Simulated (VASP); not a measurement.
# Zr3Si2 (P42_12) in VASP: a series of runs, part 2 of 2

VASP 6.6.1.

### 3 Single point, PBEsol (atoms displaced along a vibrational mode)

The input, INCAR:

```
PREC     = Accurate       # precision mode
ENCUT    = 520            # plane-wave cutoff, eV
EDIFF    = 1E-6           # SCF threshold, eV
ISMEAR   = 0              # smearing method
SIGMA    = 0.15           # smearing width, eV
LREAL    = F              # projectors in reciprocal space
LASPH    = T              # aspherical terms in the spheres
NELM     = 80             # most SCF steps
ALGO     = Fast           # electronic algorithm
ISIF     = 2              # what is computed and relaxed
LWAVE    = F              # write WAVECAR
LCHARG   = F              # write CHGCAR
GGA      = PS             # functional
NBANDS   = 55             # bands
```

The input, KPOINTS:

```
regular mesh
0
Gamma
  6 6 12
```

The input, POSCAR:

```
Zr3Si2
1.0
    7.0655778271      0.0000000000      0.0000000000
    0.0000000000      7.0655778271      0.0000000000
    0.0000000000      0.0000000000      3.6444907296
Zr Si
6 4
Direct
    0.1744786434      0.6744786434      0.5000000000
    0.8255213566      0.3255213566      0.5000000000
    0.3255213566      0.1744786434      0.5000000000
    0.6744786434      0.8255213566      0.5000000000
    0.0000000000      0.0000000000     -0.0246948083
    0.5000000000      0.5000000000      0.0246948083
    0.6223900186      0.1223900186      0.0000000000
    0.3776099814      0.8776099814      0.0000000000
    0.8776099814      0.6223900186      0.0000000000
    0.1223900186      0.3776099814      0.0000000000
```

Potentials or basis: VASP PAW PBE potentials, release 64 (Zr_sv, Si).

On the command line:

```
cat potpaw_PBE.64/Zr_sv/POTCAR potpaw_PBE.64/Si/POTCAR > POTCAR
mpirun -np 1 vasp_std > vasp.out
```

OUTCAR:

```text
PREC = Accurate
   ENCUT = 520
   EDIFF = 1E-6
   ISMEAR = 0
   LREAL = F
   LASPH = T
   NELM = 80
   ISIF = 2
   GGA = PS

 ion  position               nearest neighbor table
   1  0.174  0.674  0.500-   8 2.73   8 2.73  10 2.80   9 2.80   9 2.80  10 2.80   5 3.13   6 3.13
                             5 3.24   6 3.24   2 3.49   4 3.69   3 3.69   3 3.69   4 3.69
   2  0.826  0.326  0.500-   7 2.73   7 2.73  10 2.80   9 2.80   9 2.80  10 2.80   5 3.13   6 3.13
                             5 3.24   6 3.24   1 3.49   4 3.69   3 3.69   4 3.69   3 3.69
   3  0.326  0.174  0.500-  10 2.73  10 2.73   7 2.80   7 2.80   8 2.80   8 2.80   5 3.13   6 3.13
                             5 3.24   6 3.24   4 3.49   1 3.69   2 3.69   1 3.69   2 3.69
   4  0.674  0.826  0.500-   9 2.73   9 2.73   7 2.80   7 2.80   8 2.80   8 2.80   5 3.13   6 3.13
                             5 3.24   6 3.24   3 3.49   1 3.69   2 3.69   2 3.69   1 3.69
   5  0.000  0.000  0.975-   7 2.81   8 2.81   9 2.81  10 2.81   1 3.13   2 3.13   3 3.13   4 3.13
                             1 3.24   2 3.24   3 3.24   4 3.24
   6  0.500  0.500  0.025-   7 2.81   8 2.81   9 2.81  10 2.81   1 3.13   2 3.13   3 3.13   4 3.13
                             1 3.24   2 3.24   3 3.24   4 3.24
   7  0.622  0.122  0.000-   8 2.45   2 2.73   2 2.73   3 2.80   4 2.80   3 2.80   4 2.80   5 2.81
                             6 2.81
   8  0.378  0.878  0.000-   7 2.45   1 2.73   1 2.73   3 2.80   4 2.80   3 2.80   4 2.80   5 2.81
                             6 2.81
   9  0.878  0.622  0.000-  10 2.45   4 2.73   4 2.73   2 2.80   1 2.80   2 2.80   1 2.80   5 2.81
                             6 2.81
  10  0.122  0.378  0.000-   9 2.45   3 2.73   3 2.73   2 2.80   1 2.80   2 2.80   1 2.80   5 2.81
                             6 2.81

  LATTYP: Found a simple tetragonal cell.
 ALAT       =     7.0655778271
 C/A-ratio  =     0.5158092967

  Lattice vectors:

 A1 = (   7.0655778271,   0.0000000000,   0.0000000000)
 A2 = (   0.0000000000,   7.0655778271,   0.0000000000)
 A3 = (   0.0000000000,   0.0000000000,   3.6444907296)

Analysis of symmetry for initial positions (statically):
=====================================================================
 Subroutine PRICEL returns:
 Original cell was already a primitive cell.

[... 174 lines left out ...]
  volume of cell :      181.94
 maximum number of plane-waves:      4942
 NGX is ok and might be reduce to    54

 number of electron      88.0000000 magnetization

 Free energy of the ion-electron system (eV)
  ---------------------------------------------------
  ext. energy  EPLUGINS =         0.00000000
  ---------------------------------------------------
  free energy    TOTEN  =       -87.07286473 eV

  energy without entropy =      -86.98485028  energy(sigma->0) =      -87.02885751

 E-fermi :   9.6295     XC(G=0): -11.5749

 val. band max:        9.6275808547   @ k =   0.3333   0.3333   0.1667
 cond. band min:       9.6358546240   @ k =   0.0000   0.0000   0.0000
 fundamental gap:      0.0082737694
 Fermi energy:         9.6295470196

 k-point     1 :       0.0000    0.0000    0.0000
  band No.  band energies     occupation
      1     -38.5640      2.00000
      2     -38.5062      2.00000
      3     -38.5058      2.00000
      4     -38.5058      2.00000
      5     -38.4227      2.00000
      6     -38.3820      2.00000
[... 1381 lines left out ...]
     54      12.6827      0.00000
     55      12.7207      0.00000

 [... further k-points ...]

------------------------ aborting loop because EDIFF is reached ----------------------------------------

  FORCE on cell =-STRESS in cart. coord.  units (eV):
  Direction    XX          YY          ZZ          XY          YZ          ZX
  --------------------------------------------------------------------------------------
  -------------------------------------------------------------------------------------
  Total        0.1807990      0.1807990      0.4340379      0.0000000      0.0000000     -0.0000000
  in kB        1.5921150      1.5921150      3.8221347      0.0000000      0.0000000     -0.0000000
  external PRESSURE =       2.3354549 kB  Pullay stress =       0.0000000 kB

 VOLUME and BASIS-vectors are now :
 -----------------------------------------------------------------------------
  energy-cutoff  :      520.00
  volume of cell :      181.94
      direct lattice vectors                 reciprocal lattice vectors
     7.065577827  0.000000000  0.000000000     0.141531241  0.000000000  0.000000000
     0.000000000  7.065577827  0.000000000     0.000000000  0.141531241  0.000000000
     0.000000000  0.000000000  3.644490730     0.000000000  0.000000000  0.274386759

 POSITION                                       TOTAL-FORCE (eV/Angst)
 -----------------------------------------------------------------------------------
      1.23279      4.76558      1.82225        -0.006181     -0.006181     -0.000000
      5.83279      2.30000      1.82225         0.006181      0.006181     -0.000000
      2.30000      1.23279      1.82225         0.006181     -0.006181     -0.000000
      4.76558      5.83279      1.82225        -0.006181      0.006181      0.000000
      0.00000      0.00000      3.55449         0.000000      0.000000      0.505182
      3.53279      3.53279      0.09000         0.000000      0.000000     -0.505182
      4.39755      0.86476      0.00000        -0.002310     -0.002310     -0.000000
      2.66803      6.20082      0.00000         0.002310      0.002310     -0.000000
      6.20082      4.39755      0.00000         0.002310     -0.002310      0.000000
      0.86476      2.66803      0.00000        -0.002310      0.002310      0.000000
 -----------------------------------------------------------------------------------
    total drift:                               -0.000000      0.000000      0.000000

  FREE ENERGIE OF THE ION-ELECTRON SYSTEM (eV)
  ---------------------------------------------------
  free  energy   TOTEN  =       -87.0728647323 eV

  energy  without entropy=      -86.9848502793  energy(sigma->0) =      -87.02885751
```

Wall time 24 min (1 thread of Intel Xeon Platinum 8559C (Emerald Rapids), shared host); peak memory 0.6 GiB.

Results:

- Free energy: -87.0729 eV
- Pressure: 0.2 GPa
- Largest force: 0.505 eV/Å
- Band gap on the k mesh: zero (bands 44 and 45 overlap by 1.24 eV)

Forces in eV/Å, atoms in the order of the input:
```
Zr  -0.006 -0.006  0.000
Zr   0.006  0.006  0.000
Zr   0.006 -0.006  0.000
Zr  -0.006  0.006  0.000
Zr   0.000  0.000  0.505
Zr   0.000  0.000 -0.505
Si  -0.002 -0.002  0.000
Si   0.002  0.002  0.000
Si   0.002 -0.002  0.000
Si  -0.002  0.002  0.000
```

Levels at points of the mesh, in eV from the Fermi level:
```csv
k point,band 41,band 42,band 43,band 44,band 45,band 46,band 47,band 48
"(0.00, 0.00, 0.00)",-0.60,-0.57,-0.29,0.01,0.88,1.10,1.32,1.32
"(0.50, 0.00, 0.00)",-0.24,-0.24,0.36,0.36,0.81,0.81,1.49,1.49
"(0.50, 0.50, 0.00)",-0.31,-0.31,-0.04,-0.04,0.07,0.07,1.25,1.25
"(0.00, 0.00, 0.50)",-0.48,-0.23,0.07,0.07,0.30,0.44,0.69,0.69
"(0.50, 0.00, 0.50)",-0.94,-0.94,-0.53,-0.53,0.21,0.21,1.79,1.79
"(0.50, 0.50, 0.50)",-0.70,-0.70,-0.68,-0.68,-0.65,-0.65,1.91,1.91
```

Caveat: the cell differs from its parent crystal (atoms displaced along a vibrational mode); the PAW data sets were made with another functional, which shifts forces and pressure a little.

### 4 Single point, PBEsol (atoms displaced along a vibrational mode)

Changes to INCAR since step 3:

```diff
@@ -7,3 +7,3 @@
 LASPH    = T              # aspherical terms in the spheres
-NELM     = 80             # most SCF steps
+NELM     = 100            # most SCF steps
 ALGO     = Fast           # electronic algorithm
@@ -11,4 +11,6 @@
 LWAVE    = F              # write WAVECAR
-LCHARG   = F              # write CHGCAR
+LCHARG   = T              # write CHGCAR
 GGA      = PS             # functional
+LELF     = T              # ELF
+LVHAR    = T            
 NBANDS   = 55             # bands
```

KPOINTS is that of step 3.

Changes to POSCAR since step 3:

```diff
@@ -12,4 +12,4 @@
     0.6744786434      0.8255213566      0.5000000000
-    0.0000000000      0.0000000000     -0.0246948083
-    0.5000000000      0.5000000000      0.0246948083
+    0.0000000000      0.0000000000      0.0164632055
+    0.5000000000      0.5000000000     -0.0164632055
     0.6223900186      0.1223900186      0.0000000000
```

On the command line:

```
cat potpaw_PBE.64/Zr_sv/POTCAR potpaw_PBE.64/Si/POTCAR > POTCAR
mpirun -np 1 vasp_std > vasp.out
```

Wall time 26 min (1 thread of Intel Xeon Platinum 8559C (Emerald Rapids), shared host); peak memory 0.6 GiB.

Results (log left out):

* Free energy: -87.0982 eV
* Pressure: 0.2 GPa
* Largest force: 0.337 eV/Å
* Band gap on the k mesh: zero (bands 44 and 45 overlap by 1.24 eV)

Forces on the atoms (eV/Å):
```
Zr  -0.005 -0.005  0.000
Zr   0.005  0.005  0.000
Zr   0.005 -0.005  0.000
Zr  -0.005  0.005  0.000
Zr   0.000  0.000 -0.337
Zr   0.000  0.000  0.337
Si  -0.003 -0.003  0.000
Si   0.003  0.003  0.000
Si   0.003 -0.003  0.000
Si  -0.003  0.003  0.000
```

Stress tensor (GPa, compression positive):
```
0.14 0.00 0.00
0.00 0.14 0.00
0.00 0.00 0.36
```

Levels at points of the mesh, in eV from the Fermi level:
```
           k point  band 41  band 42  band 43  band 44  band 45  band 46  band 47  band 48
(0.00, 0.00, 0.00)    -0.60    -0.56    -0.28     0.00     0.88     1.11     1.32     1.32
(0.50, 0.00, 0.00)    -0.24    -0.24     0.38     0.38     0.80     0.80     1.49     1.49
(0.50, 0.50, 0.00)    -0.27    -0.27    -0.08    -0.08     0.06     0.06     1.25     1.25
(0.00, 0.00, 0.50)    -0.48    -0.23     0.08     0.08     0.29     0.46     0.68     0.68
(0.50, 0.00, 0.50)    -0.93    -0.93    -0.53    -0.53     0.21     0.21     1.79     1.79
(0.50, 0.50, 0.50)    -0.70    -0.70    -0.69    -0.69    -0.65    -0.65     1.91     1.91
```

Caveat: the cell differs from its parent crystal (atoms displaced along a vibrational mode); the PAW data sets were made with another functional, which shifts forces and pressure a little.

### 5 Single point, PBEsol (atoms displaced along a vibrational mode)

The input, INCAR:

```
SYSTEM = Zr3Si2
PREC = Accurate ; ENCUT = 520
EDIFF = 1E-6 ; ISMEAR = 0
SIGMA = 0.15 ; LREAL = .False.
LASPH = .True. ; NELM = 100
ALGO = Fast ; ISIF = 2
LWAVE = .False. ; LCHARG = .False.
GGA = PS ; NBANDS = 55
```

The input, KPOINTS:

```
Automatic mesh
0
Gamma
  6 6 12
  0 0 0
```

Changes to POSCAR since step 4:

```diff
@@ -12,4 +12,4 @@
     0.6744786434      0.8255213566      0.5000000000
-    0.0000000000      0.0000000000      0.0164632055
-    0.5000000000      0.5000000000     -0.0164632055
+    0.0000000000      0.0000000000     -0.0082316028
+    0.5000000000      0.5000000000      0.0082316028
     0.6223900186      0.1223900186      0.0000000000
```

Potentials or basis: VASP PAW PBE potentials, release 64 (Zr_sv, Si).

On the command line:

```
cat potpaw_PBE.64/Zr_sv/POTCAR potpaw_PBE.64/Si/POTCAR > POTCAR
mpirun -np 1 vasp_std > vasp.out
```

OUTCAR:

```text
SYSTEM = Zr3Si2
   PREC = Accurate
   ENCUT = 520
   EDIFF = 1E-6
   ISMEAR = 0
   LREAL = .False.
   LASPH = .True.
   NELM = 100
   ISIF = 2
   GGA = PS

 ion  position               nearest neighbor table
   1  0.174  0.674  0.500-   8 2.73   8 2.73  10 2.80   9 2.80   9 2.80  10 2.80   5 3.17   6 3.17
                             5 3.20   6 3.20   2 3.49   4 3.69   3 3.69   3 3.69   4 3.69
   2  0.826  0.326  0.500-   7 2.73   7 2.73  10 2.80   9 2.80   9 2.80  10 2.80   5 3.17   6 3.17
                             5 3.20   6 3.20   1 3.49   4 3.69   3 3.69   4 3.69   3 3.69
   3  0.326  0.174  0.500-  10 2.73  10 2.73   7 2.80   7 2.80   8 2.80   8 2.80   5 3.17   6 3.17
[... 1630 lines left out ...]

 VOLUME and BASIS-vectors are now :
 -----------------------------------------------------------------------------
  energy-cutoff  :      520.00
  volume of cell :      181.94
      direct lattice vectors                 reciprocal lattice vectors
     7.065577827  0.000000000  0.000000000     0.141531241  0.000000000  0.000000000
     0.000000000  7.065577827  0.000000000     0.000000000  0.141531241  0.000000000
     0.000000000  0.000000000  3.644490730     0.000000000  0.000000000  0.274386759

 POSITION                                       TOTAL-FORCE (eV/Angst)
 -----------------------------------------------------------------------------------
      1.23279      4.76558      1.82225        -0.004804     -0.004804     -0.000000
      5.83279      2.30000      1.82225         0.004804      0.004804     -0.000000
      2.30000      1.23279      1.82225         0.004804     -0.004804     -0.000000
      4.76558      5.83279      1.82225        -0.004804      0.004804     -0.000000
      0.00000      0.00000      3.61449         0.000000      0.000000      0.168768
      3.53279      3.53279      0.03000         0.000000      0.000000     -0.168768
      4.39755      0.86476      0.00000        -0.002811     -0.002811     -0.000000
      2.66803      6.20082      0.00000         0.002811      0.002811     -0.000000
      6.20082      4.39755      0.00000         0.002811     -0.002811     -0.000000
      0.86476      2.66803      0.00000        -0.002811      0.002811     -0.000000
 -----------------------------------------------------------------------------------
    total drift:                                0.000000     -0.000000      0.000000

  FREE ENERGIE OF THE ION-ELECTRON SYSTEM (eV)
  ---------------------------------------------------
  free  energy   TOTEN  =       -87.1133561071 eV

  energy  without entropy=      -87.0259286161  energy(sigma->0) =      -87.06964236
```

stdout:

```text
POSCAR found type information on POSCAR ZrSi
 POSCAR found :  2 types and      10 ions
 scaLAPACK will be used
 -----------------------------------------------------------------------------
|                                                                             |
|                                                                             |
[... 37 lines left out ...]
WARNING in EDDRMM: call to ZHEGV failed, returncode =   8  4     15
WARNING in EDDRMM: call to ZHEGV failed, returncode =   8  4      9
WARNING in EDDRMM: call to ZHEGV failed, returncode =   8  4     16
WARNING in EDDRMM: call to ZHEGV failed, returncode =   8  4     21
WARNING in EDDRMM: call to ZHEGV failed, returncode =   6  3      7
WARNING in EDDRMM: call to ZHEGV failed, returncode =   8  4     34
WARNING in EDDRMM: call to ZHEGV failed, returncode =   6  3     16
WARNING in EDDRMM: call to ZHEGV failed, returncode =   8  4     23
```

Run time: 23 min. Hardware: 1 thread of Intel Xeon Platinum 8559C (Emerald Rapids), shared host; peak memory 0.61 GiB.

What came out:

```yaml
Free_energy: -87.1134 eV
Pressure: 0.2 GPa
Largest_force: 0.169 eV/Å
Band_gap_on_the_k_mesh: zero (bands 44 and 45 overlap by 1.24 eV)
```

Forces in eV/Å, atoms in the order of the input:
```
Zr  -0.005 -0.005  0.000
Zr   0.005  0.005  0.000
Zr   0.005 -0.005  0.000
Zr  -0.005  0.005  0.000
Zr   0.000  0.000  0.169
Zr   0.000  0.000 -0.169
Si  -0.003 -0.003  0.000
Si   0.003  0.003  0.000
Si   0.003 -0.003  0.000
Si  -0.003  0.003  0.000
```

Levels at points of the mesh, in eV from the Fermi level:
| k point | band 42 | band 43 | band 44 | band 45 | band 46 | band 47 |
| --- | --- | --- | --- | --- | --- | --- |
| (0.00, 0.00, 0.00) | -0.56 | -0.28 | 0.00 | 0.88 | 1.11 | 1.31 |
| (0.50, 0.00, 0.00) | -0.24 | 0.40 | 0.40 | 0.78 | 0.78 | 1.50 |
| (0.50, 0.50, 0.00) | -0.24 | -0.11 | -0.11 | 0.06 | 0.06 | 1.25 |
| (0.00, 0.00, 0.50) | -0.22 | 0.08 | 0.08 | 0.29 | 0.47 | 0.68 |
| (0.50, 0.00, 0.50) | -0.93 | -0.54 | -0.54 | 0.21 | 0.21 | 1.79 |
| (0.50, 0.50, 0.50) | -0.70 | -0.69 | -0.69 | -0.66 | -0.66 | 1.90 |

Caveat: the cell differs from its parent crystal (atoms displaced along a vibrational mode); the PAW data sets were made with another functional, which shifts forces and pressure a little.

### 6 Single point, PBEsol (atoms displaced along a vibrational mode)

The input, INCAR:

```
PREC = Accurate
ENCUT = 520
EDIFF = 1E-6
ISMEAR = 0
SIGMA = 0.15
LREAL = False
LASPH = True
NELM = 80
ALGO = Fast
ISIF = 2
LWAVE = False
LCHARG = False
GGA = PS
NBANDS = 55
```

The input, KPOINTS:

```
regular mesh
0
Gamma
  6 6 12
```

Changes to POSCAR since step 5:

```diff
@@ -12,4 +12,4 @@
     0.6744786434      0.8255213566      0.5000000000
-    0.0000000000      0.0000000000     -0.0082316028
-    0.5000000000      0.5000000000      0.0082316028
+    0.0000000000      0.0000000000     -0.0288106097
+    0.5000000000      0.5000000000      0.0288106097
     0.6223900186      0.1223900186      0.0000000000
```

Potentials or basis: VASP PAW PBE potentials, release 64 (Zr_sv, Si).

On the command line:

```
cat potpaw_PBE.64/Zr_sv/POTCAR potpaw_PBE.64/Si/POTCAR > POTCAR
mpirun -np 1 vasp_std > vasp.out
```

Wall time 26 min (1 thread of Intel Xeon Platinum 8375C at 2.90GHz (Ice Lake), shared host); peak memory 0.6 GiB.

Results (log left out):

* Free energy: -87.0564 eV
* Pressure: 0.2 GPa
* Largest force: 0.589 eV/Å
* Band gap on the k mesh: zero (bands 44 and 45 overlap by 1.23 eV)

Forces in eV/Å, atoms in the order of the input:
```
Zr  -0.007 -0.007  0.000
Zr   0.007  0.007  0.000
Zr   0.007 -0.007  0.000
Zr  -0.007  0.007  0.000
Zr   0.000  0.000  0.589
Zr   0.000  0.000 -0.589
Si  -0.002 -0.002  0.000
Si   0.002  0.002  0.000
Si   0.002 -0.002  0.000
Si  -0.002  0.002  0.000
```

Stress tensor (GPa, compression positive):
```
0.17 0.00 0.00
0.00 0.17 0.00
0.00 0.00 0.39
```

Levels at points of the mesh, in eV from the Fermi level:
```csv
k point,band 41,band 42,band 43,band 44,band 45,band 46,band 47,band 48
"(0.00, 0.00, 0.00)",-0.60,-0.57,-0.29,0.01,0.88,1.10,1.32,1.32
"(0.50, 0.00, 0.00)",-0.24,-0.24,0.34,0.34,0.82,0.82,1.49,1.49
"(0.50, 0.50, 0.00)",-0.33,-0.33,-0.03,-0.03,0.08,0.08,1.26,1.26
"(0.00, 0.00, 0.50)",-0.48,-0.23,0.07,0.07,0.30,0.43,0.69,0.69
"(0.50, 0.00, 0.50)",-0.94,-0.94,-0.53,-0.53,0.21,0.21,1.80,1.80
"(0.50, 0.50, 0.50)",-0.70,-0.70,-0.68,-0.68,-0.65,-0.65,1.91,1.91
```

Caveat: the cell differs from its parent crystal (atoms displaced along a vibrational mode); the PAW data sets were made with another functional, which shifts forces and pressure a little.

### 7 Overview

```tsv
cell	further INCAR settings	gap on the mesh (eV)	pressure (GPa)	largest force (eV/Å)
as given, atomic positions A	ALGO = Fast; EDIFF = 1e-07; NBANDS = 55	none	0.3	0.67
as given, atomic positions B	ALGO = Fast; EDIFF = 1e-06; NBANDS = 55	none	0.2	0.51
as given, atomic positions C	ALGO = Fast; EDIFF = 1e-06; NBANDS = 55	none	0.2	0.34
as given, atomic positions D	ALGO = Fast; EDIFF = 1e-06; NBANDS = 55	none	0.2	0.17
as given, atomic positions E	ALGO = Fast; EDIFF = 1e-06; NBANDS = 55	none	0.2	0.59
```

Alike in all rows: task single point; level PBEsol; potentials or basis VASP PAW PBE potentials, release 64 (Zr_sv, Si); no spin polarisation; k mesh 6 × 6 × 12; cutoff (eV) 520; smearing gaussian 0.15 eV.

Caveats: the PAW data sets were made with another functional, which shifts forces and pressure a little.

Absolute energies hang on the potentials; compare differences alone.

The gap in the log of VASP goes by the Fermi energy; the results here count the filled bands.